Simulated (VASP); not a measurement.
**YAlSe3: single point with PBE**

Crystal: YAlSe3.

```xyz
5
Lattice="4.5904 0.0000 0.0000 0.0000 4.5904 0.0000 0.0000 0.0000 6.9862" Properties=species:S:1:pos:R:3 pbc="T T T"
Y     2.2952    2.2952    0.0000
Al    2.2952    2.2952    3.4931
Se    2.2952    2.2952    1.9318
Se    2.2952    2.2952    5.0543
Se    0.0000    0.0000    3.4931
```

The cell was generated, and may not be a known phase.

```
Program             : VASP 6.6.1
Task                : single point
Functional          : PBE
Potentials or basis : VASP PAW PBE potentials, release 64 (Y_sv, Al, Se)
Cutoff              : 500 eV
k mesh              : 4 × 4 × 4
Occupations         : gaussian, width 0.1 eV
Spin                : no spin polarisation
```

```json
{"Pressure": "80.0 GPa", "Largest force": "20.706 eV/Å", "Band gap on the k mesh": "zero (bands 16 and 17 overlap by 0.53 eV)"}
```

Forces in eV/Å, atoms in the order of the input:
```
Y     0.000   0.000   0.000
Al    0.000   0.000   0.000
Se    0.000   0.000 -20.706
Se    0.000   0.000  20.706
Se    0.000   0.000   0.000
```

Stress tensor (GPa, compression positive):
```
 -2.92   0.00   0.00
  0.00  -2.92   0.00
  0.00   0.00 245.82
```

Levels at points of the mesh, in eV from the Fermi level:
```
           k point  band 14  band 15  band 16  band 17  band 18  band 19
(0.00, 0.00, 0.00)    -0.88     0.11     0.11     0.20     0.65     2.42
(0.50, 0.00, 0.00)    -0.77    -0.31    -0.04     0.22     1.50     1.94
(0.50, 0.50, 0.00)    -0.13    -0.13     0.35     0.66     2.35     2.75
(0.00, 0.00, 0.50)    -1.83    -0.72    -0.72     0.15     0.73     2.15
(0.50, 0.00, 0.50)    -0.95    -0.75    -0.17    -0.01     0.63     0.99
(0.50, 0.50, 0.50)    -1.38    -1.38    -0.99     1.30     2.56     2.56
```

Wall time 2.2 min on 1 thread of Oxide Virtual Turin-like Processor (shared host), peak memory 0.25 GiB.

Caveat: atoms lie so close that the PAW spheres overlap strongly, which falsifies energies and pressures; the stress differs along the axes, from -3 to 246 GPa; forces of over 1 eV/Å act on the atoms, so gaps and moduli don't describe the material at rest.
